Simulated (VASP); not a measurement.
# Mg (P6_3/mmc) in VASP: a series of runs, part 2 of 2

VASP 6.6.1. Earlier steps stand in the parts before.

**3. Relaxation of cell and atoms, PBEsol, target pressure 75 GPa, at which the enthalpy is minimised**

The input, INCAR:

```
PREC = Accurate
ENCUT = 600
EDIFF = 1E-6
ISMEAR = 0
SIGMA = 0.1
LREAL = F
LASPH = T
NELM = 80
ALGO = Normal
ISIF = 3
LWAVE = F
LCHARG = F
GGA = PS
IBRION = 2
NSW = 70
EDIFFG = -0.004
PSTRESS = 750.0
```

The input, KPOINTS:

```
Automatic mesh
0
Gamma
  18 18 10
```

The input, POSCAR:

```
Mg
1.0
    2.5910027770      0.0000000000      0.0000000000
   -1.2955013885      2.2438742262      0.0000000000
    0.0000000000      0.0000000000      4.1906685364
Mg
2
Direct
    0.3333333333      0.6666666667      0.2500000000
    0.6666666667      0.3333333333      0.7500000000
```

Potentials or basis: VASP PAW PBE potentials, release 64 (Mg).

Started as:

```sh
$ cat potpaw_PBE.64/Mg/POTCAR > POTCAR
$ mpirun -np 1 vasp_std > vasp.out
```

OUTCAR:

```text
PREC = Accurate
   ENCUT = 600
   EDIFF = 1E-6
   ISMEAR = 0
   LREAL = F
   LASPH = T
   NELM = 80
   ISIF = 3
   GGA = PS
   IBRION = 2
   NSW = 70
   EDIFFG = -0.004
   PSTRESS = 750.0

 ion  position               nearest neighbor table
   1  0.333  0.667  0.250-   2 2.57   2 2.57   2 2.57   2 2.57   2 2.57   2 2.57   2 3.65   2 3.65
                             2 3.65   2 3.65   2 3.65   2 3.65
   2  0.667  0.333  0.750-   1 2.57   1 2.57   1 2.57   1 2.57   1 2.57   1 2.57   1 3.65   1 3.65
                             1 3.65   1 3.65   1 3.65   1 3.65

  LATTYP: Found a hexagonal cell.
 ALAT       =     2.5910027770
 C/A-ratio  =     1.6173925299

  Lattice vectors:

 A1 = (   2.5910027770,   0.0000000000,   0.0000000000)
 A2 = (  -1.2955013885,   2.2438742262,   0.0000000000)
 A3 = (   0.0000000000,   0.0000000000,   4.1906685364)

Analysis of symmetry for initial positions (statically):
=====================================================================
 Subroutine PRICEL returns:
 Original cell was already a primitive cell.

 Routine SETGRP: Setting up the symmetry group for a
 hexagonal supercell.

 Subroutine GETGRP returns: Found 24 space group operations
 (whereof 12 operations were pure point group operations)
 out of a pool of 24 trial point group operations.

The static configuration has the point symmetry D_3d.
 The point group associated with its full space group is D_6h.

Analysis of symmetry for dynamics (positions and initial velocities):
=====================================================================
 Subroutine PRICEL returns:
 Original cell was already a primitive cell.

 Routine SETGRP: Setting up the symmetry group for a
 hexagonal supercell.

 Subroutine GETGRP returns: Found 24 space group operations
 (whereof 12 operations were pure point group operations)
 out of a pool of 24 trial point group operations.

The dynamic configuration has the point symmetry D_3d.
[... 128 lines left out ...]
   IVDW    =     0    specifies the selected vdW correction
   LEPSILON=     F    determine dielectric tensor
   LRPA    =     F    only Hartree local field effects (RPA)
 conjugate gradient relaxation of ions
 non-spin polarized calculation
 Gauss-broadening in eV      SIGMA  =   0.10
  energy-cutoff  :      600.00
  volume of cell :       24.36
 maximum number of plane-waves:       827
 NGX is ok and might be reduce to    24

--------------------------------------- Ionic step        1  -------------------------------------------

 number of electron       4.0000000 magnetization

 Free energy of the ion-electron system (eV)
  ---------------------------------------------------
  ext. energy  EPLUGINS =         0.00000000
  ---------------------------------------------------
  free energy    TOTEN  =        -0.46389719 eV

  energy without entropy =       -0.46138725  energy(sigma->0) =       -0.46264222

------------------------ aborting loop because EDIFF is reached ----------------------------------------

  FORCE on cell =-STRESS in cart. coord.  units (eV):
  Direction    XX          YY          ZZ          XY          YZ          ZX
  --------------------------------------------------------------------------------------
  -------------------------------------------------------------------------------------
  Total       11.6917659     11.6917659     11.6940685      0.0000000     -0.0000000      0.0000000
  in kB      768.8488931    768.8488931    769.0003085      0.0000000     -0.0000000      0.0000000
  external PRESSURE =      18.8993649 kB  Pullay stress =     750.0000000 kB
[... 63 lines left out ...]
--------------------------------------- Ionic step        3  -------------------------------------------

 number of electron       4.0000000 magnetization

 Free energy of the ion-electron system (eV)
  ---------------------------------------------------
  ext. energy  EPLUGINS =         0.00000000
  ---------------------------------------------------
  free energy    TOTEN  =        -0.54469923 eV

  energy without entropy =       -0.54218220  energy(sigma->0) =       -0.54344071

 E-fermi :   6.8819     XC(G=0): -10.7681

 val. band max:        6.8267201931   @ k =   0.4444   0.1111   0.4000
 cond. band min:       6.8842157599   @ k =   0.3333   0.0000   0.0000
 fundamental gap:      0.0574955669
 Fermi energy:         6.8819309934

 k-point     1 :       0.0000    0.0000    0.0000
  band No.  band energies     occupation
      1      -3.1901      2.00000
      2       4.2012      2.00000
      3       5.6565      2.00000
      4      21.7858      0.00000
      5      21.7858      0.00000
      6      22.8589      0.00000
[... 199 lines left out ...]
 k-point    24 :       0.3889    0.1111    0.0000
  band No.  band energies     occupation
      1       2.6665      2.00000
      2       5.5858      2.00000
      3       9.2259      0.00000
      4      10.6481      0.00000
      5      12.1519      0.00000
      6      12.9064      0.00000

 [... further k-points ...]

------------------------ aborting loop because EDIFF is reached ----------------------------------------

  FORCE on cell =-STRESS in cart. coord.  units (eV):
  Direction    XX          YY          ZZ          XY          YZ          ZX
  --------------------------------------------------------------------------------------
  -------------------------------------------------------------------------------------
  Total       11.4855703     11.4855703     11.4835147     -0.0000000      0.0000000      0.0000000
  in kB      750.0411418    750.0411419    749.9069084     -0.0000000      0.0000000      0.0000000
  external PRESSURE =      -0.0036026 kB  Pullay stress =     750.0000000 kB
[... 21 lines left out ...]
  energy  without entropy=       -0.5421821965  energy(sigma->0) =       -0.54344071

  enthalpy is  TOTEN    =        10.9402410071 eV   P V=       11.4849402376

 reached required accuracy - stopping structural energy minimisation
```

OSZICAR:

```text
N       E                     dE             d eps       ncg     rms          rms(c)
DAV:   1     0.428182854795E+01    0.42818E+01   -0.16715E+03  2664   0.574E+02
[... 14 lines left out ...]
DAV:   4    -0.699854157361E+00    0.21691E-06   -0.14800E-07  1746   0.325E-03
   2 F= 0.10944125E+02 E0= 0.10945389E+02  d E =0.288816E-02
       N       E                     dE             d eps       ncg     rms          rms(c)
DAV:   1    -0.544761354301E+00    0.15509E+00   -0.54207E-03  2886   0.630E-01    0.255E-02
DAV:   2    -0.544718387710E+00    0.42967E-04   -0.22309E-05  3210   0.467E-02    0.154E-02
DAV:   3    -0.544699072215E+00    0.19315E-04   -0.74110E-06  3228   0.252E-02    0.136E-03
DAV:   4    -0.544699230430E+00   -0.15822E-06   -0.64728E-08  1410   0.217E-03
   3 F= 0.10940241E+02 E0= 0.10941500E+02  d E =-.995511E-03
```

CONTCAR:

```text
Mg
   1.00000000000000
     2.5970160800772835    0.0000000000000000    0.0000000000000000
    -1.2985080400386417    2.2490818994336270   -0.0000000000000000
     0.0000000000000000   -0.0000000000000000    4.2004725369740443
  Mg
     2
Direct
     0.3333333332999970    0.6666666667000030    0.2500000000000000
     0.6666666667000030    0.3333333332999970    0.7500000000000000

  0.00000000E+00  0.00000000E+00  0.00000000E+00
  0.00000000E+00  0.00000000E+00  0.00000000E+00
```

Wall time 31 s (1 thread of Intel Xeon 8481C, shared host); peak memory 0.19 GiB.

What came out:

```
Free energy                                                : -0.5447 eV
Relaxed volume                                             : 12.27 Å³/atom
Relaxed cell                                               : a = 2.597 Å, b = 2.597 Å, c = 4.200 Å, α = 90.00°, β = 90.00°, γ = 120.00°
Space group after relaxing (to 0.1 Å)                      : P6_3/mmc (No. 194)
Energy change on relaxing (the run minimises the enthalpy) : -40.4 meV/atom
Ionic steps                                                : 3
Pressure after relaxing                                    : 75.0 GPa
Band gap on the k mesh                                     : zero (bands 2 and 3 overlap by 2.19 eV)
```

The path:
| step | energy change (eV) | largest force (eV/Å) | pressure (GPa) | volume (Å³) |
| --- | --- | --- | --- | --- |
| 1 | 0.0000 | 0.0000 | 76.89 | 24.36 |
| 2 | -0.2360 | 0.0000 | 71.38 | 24.87 |
| 3 | -0.0808 | 0.0000 | 75.00 | 24.53 |

Final structure:
```
CELL_PARAMETERS angstrom
2.59702 0.00000 0.00000
-1.29851 2.24908 0.00000
0.00000 0.00000 4.20047
ATOMIC_POSITIONS crystal
Mg 0.33333 0.66667 0.25000
Mg 0.66667 0.33333 0.75000
```

Caveat: the cell is relaxed towards a set pressure, so the run minimises the enthalpy, not the energy; the PAW data sets were made with another functional, which shifts forces and pressure a little. Zero-point motion and thermal expansion aren't in these numbers.

**4. Relaxation of cell and atoms, PBEsol, target pressure 50 GPa, at which the enthalpy is minimised**

This run uses another cell than the first one, of 13.59 Å³/atom.

The input, INCAR:

```
SYSTEM = Mg
  PREC = Accurate
  ENCUT = 600
  EDIFF = 1E-7
  ISMEAR = 0
  SIGMA = 0.1
  LREAL = .False.
  LASPH = .True.
  NELM = 60
  ALGO = Fast
  ISIF = 3
  LWAVE = .False.
  LCHARG = .False.
  GGA = PS
  IBRION = 2
  NSW = 100
  EDIFFG = -0.002
  PSTRESS = 500.0
```

The input, KPOINTS:

```
Automatic mesh
0
Gamma
  18 18 10
  0 0 0
```

The input, POSCAR:

```
Mg
1.0
    2.6931610301      0.0000000000      0.0000000000
   -1.3465805151      2.3323458686      0.0000000000
    0.0000000000      0.0000000000      4.3286452126
Mg
2
Direct
    0.3333333333      0.6666666667      0.2500000000
    0.6666666667      0.3333333333      0.7500000000
```

Potentials or basis: VASP PAW PBE potentials, release 64 (Mg).

Started as:

```sh
$ cat potpaw_PBE.64/Mg/POTCAR > POTCAR
$ mpirun -np 1 vasp_std > vasp.out
```

OUTCAR:

```text
SYSTEM = Mg
   PREC = Accurate
   ENCUT = 600
   EDIFF = 1E-7
   ISMEAR = 0
   LREAL = .False.
   LASPH = .True.
   NELM = 60
   ISIF = 3
   GGA = PS
   IBRION = 2
   NSW = 100
   EDIFFG = -0.002
   PSTRESS = 500.0

 ion  position               nearest neighbor table
   1  0.333  0.667  0.250-   2 2.66   2 2.66   2 2.66   2 2.66   2 2.66   2 2.66
   2  0.667  0.333  0.750-   1 2.66   1 2.66   1 2.66   1 2.66   1 2.66   1 2.66

  LATTYP: Found a hexagonal cell.
 ALAT       =     2.6931610301
 C/A-ratio  =     1.6072730758

  Lattice vectors:

 A1 = (   2.6931610301,   0.0000000000,   0.0000000000)
 A2 = (  -1.3465805151,   2.3323458686,   0.0000000000)
 A3 = (   0.0000000000,   0.0000000000,   4.3286452126)

Analysis of symmetry for initial positions (statically):
=====================================================================
 Subroutine PRICEL returns:
 Original cell was already a primitive cell.

 Routine SETGRP: Setting up the symmetry group for a
 hexagonal supercell.

 Subroutine GETGRP returns: Found 24 space group operations
 (whereof 12 operations were pure point group operations)
 out of a pool of 24 trial point group operations.
[... 175 lines left out ...]
  -------------------------------------------------------------------------------------
  Total        8.6072857      8.6072857      8.7946591     -0.0000000      0.0000000      0.0000000
  in kB      507.1886589    507.1886589    518.2297304     -0.0000000      0.0000000      0.0000000
  external PRESSURE =      10.8690161 kB  Pullay stress =     500.0000000 kB
[... 139 lines left out ...]
--------------------------------------- Ionic step        5  -------------------------------------------

 number of electron       4.0000000 magnetization

 Free energy of the ion-electron system (eV)
  ---------------------------------------------------
  ext. energy  EPLUGINS =         0.00000000
  ---------------------------------------------------
  free energy    TOTEN  =        -1.62289053 eV

  energy without entropy =       -1.62037123  energy(sigma->0) =       -1.62163088

 E-fermi :   5.9689     XC(G=0): -10.3404

 val. band max:        5.9553841575   @ k =   0.2222   0.0000   0.0000
 cond. band min:       5.9697974906   @ k =   0.4444   0.0556   0.5000
 fundamental gap:      0.0144133331
 Fermi energy:         5.9689187537

 k-point     1 :       0.0000    0.0000    0.0000
  band No.  band energies     occupation
      1      -3.5054      2.00000
      2       3.4573      2.00000
      3       4.7665      2.00000
      4      20.1037      0.00000
      5      20.1037      0.00000
      6      21.1661      0.00000
[... 199 lines left out ...]
 k-point    24 :       0.3889    0.1111    0.0000
  band No.  band energies     occupation
      1       1.9753      2.00000
      2       4.7223      2.00000
      3       8.2853      0.00000
      4       9.5803      0.00000
      5      11.0004      0.00000
      6      11.5446      0.00000

 [... further k-points ...]

------------------------ aborting loop because EDIFF is reached ----------------------------------------

  FORCE on cell =-STRESS in cart. coord.  units (eV):
  Direction    XX          YY          ZZ          XY          YZ          ZX
  --------------------------------------------------------------------------------------
  -------------------------------------------------------------------------------------
  Total        8.5324324      8.5324324      8.5332490     -0.0000000      0.0000000      0.0000000
  in kB      500.0784905    500.0784906    500.1263499     -0.0000000      0.0000000      0.0000000
  external PRESSURE =       0.0944437 kB  Pullay stress =     500.0000000 kB
[... 21 lines left out ...]
  energy  without entropy=       -1.6203712331  energy(sigma->0) =       -1.62163088

  enthalpy is  TOTEN    =         6.9082026880 eV   P V=        8.5310932134

 reached required accuracy - stopping structural energy minimisation
```

OSZICAR:

```text
N       E                     dE             d eps       ncg     rms          rms(c)
DAV:   1     0.279462750479E+01    0.27946E+01   -0.16495E+03  2664   0.571E+02
DAV:   2    -0.160826146818E+01   -0.44029E+01   -0.41420E+01  3606   0.404E+01
DAV:   3    -0.164253538617E+01   -0.34274E-01   -0.34209E-01  3750   0.429E+00
[... 29 lines left out ...]
RMM:   2    -0.162381049388E+01    0.14056E-06   -0.15762E-06  2603   0.102E-02    0.336E-03
RMM:   3    -0.162381050500E+01   -0.11121E-07   -0.22403E-07  2443   0.362E-03
   4 F= 0.69082051E+01 E0= 0.69094595E+01  d E =-.118916E-03
       N       E                     dE             d eps       ncg     rms          rms(c)
DAV:   1    -0.162289049667E+01    0.92000E-03   -0.10908E-05  3732   0.217E-02    0.901E-04
RMM:   2    -0.162289052542E+01   -0.28743E-07   -0.42230E-08  1776   0.165E-03
   5 F= 0.69082027E+01 E0= 0.69094623E+01  d E =-.121336E-03
```

CONTCAR:

```text
Mg
   1.00000000000000
     2.6933667115670774   -0.0000000000210406    0.0000000000000000
    -1.3466833558517644    2.3325239940233700   -0.0000000000000000
     0.0000000000000000    0.0000000000000000    4.3513463939427952
  Mg
     2
Direct
     0.3333333332999970    0.6666666667000030    0.2500000000000000
     0.6666666667000030    0.3333333332999970    0.7500000000000000

  0.00000000E+00  0.00000000E+00  0.00000000E+00
  0.00000000E+00  0.00000000E+00  0.00000000E+00
```

Run time: 55 s. Hardware: 1 thread of Intel Xeon 8481C, shared host; peak memory 0.2 GiB.

What came out:

| Item | Value |
| --- | --- |
| Free energy | -1.6229 eV |
| Relaxed volume | 13.67 Å³/atom |
| Relaxed cell | a = 2.693 Å, b = 2.693 Å, c = 4.351 Å, α = 90.00°, β = 90.00°, γ = 120.00° |
| Space group after relaxing (to 0.1 Å) | P6_3/mmc (No. 194) |
| Energy change on relaxing (the run minimises the enthalpy) | -23.3 meV/atom |
| Ionic steps | 5 |
| Pressure after relaxing | 50.0 GPa |
| Band gap on the k mesh | zero (bands 2 and 3 overlap by 2.14 eV) |

Step by step:
| step | energy change (eV) | largest force (eV/Å) | pressure (GPa) | volume (Å³) |
| --- | --- | --- | --- | --- |
| 1 | 0.0000 | 0.0000 | 51.09 | 27.19 |
| 2 | -0.1135 | 0.0000 | 48.47 | 27.55 |
| 3 | -0.0531 | 0.0000 | 49.86 | 27.36 |
| 4 | -0.0475 | 0.0000 | 49.99 | 27.34 |
| 5 | -0.0466 | 0.0000 | 50.01 | 27.34 |

Final structure:
```
Mg
1.0
     2.69337    0.00000    0.00000
    -1.34668    2.33252    0.00000
     0.00000    0.00000    4.35135
Mg
2
Direct
  0.33333 0.66667 0.25000
  0.66667 0.33333 0.75000
```

Levels at points of the mesh, in eV from the Fermi level:
```
           k point  band 1  band 2  band 3  band 4  band 5  band 6
(0.00, 0.00, 0.00)   -9.47   -2.51   -1.20   14.13   14.13   15.20
(0.50, 0.00, 0.00)   -3.14   -2.64    3.10    3.64    4.78    5.14
(0.00, 0.00, 0.50)   -7.50   -7.50    6.83    6.83   14.94   14.94
(0.50, 0.00, 0.50)   -1.68   -1.68   -0.36   -0.36    9.83    9.83
```

Caveat: the cell is relaxed towards a set pressure, so the run minimises the enthalpy, not the energy; the PAW data sets were made with another functional, which shifts forces and pressure a little. Zero-point motion and thermal expansion aren't in these numbers.

**5. Overview**

| cell | gap on the mesh (eV) | pressure (GPa) |
| --- | --- | --- |
| relaxed to 100 GPa from a = 2.591, b = 2.591, c = 4.191 Å, angles 90.0, 90.0, 120.0°, 2 atoms | none | 100.0 |
| relaxed to 75 GPa from a = 2.591, b = 2.591, c = 4.191 Å, angles 90.0, 90.0, 120.0°, 2 atoms | none | 75.0 |
| relaxed to 50 GPa from a = 2.693, b = 2.693, c = 4.329 Å, angles 90.0, 90.0, 120.0°, 2 atoms | none | 50.0 |

Alike in all rows: task relaxation of cell and atoms; level PBEsol; potentials or basis VASP PAW PBE potentials, release 64 (Mg); no spin polarisation; k mesh 18 × 18 × 10; cutoff (eV) 600; smearing gaussian 0.1 eV.

Caveats: the cell is relaxed towards a set pressure, so the run minimises the enthalpy, not the energy; the PAW data sets were made with another functional, which shifts forces and pressure a little.

Total energies depend on the potentials used, so only differences within one code and one set of settings carry meaning.

The gap in the log of VASP goes by the Fermi energy; the results here count the filled bands.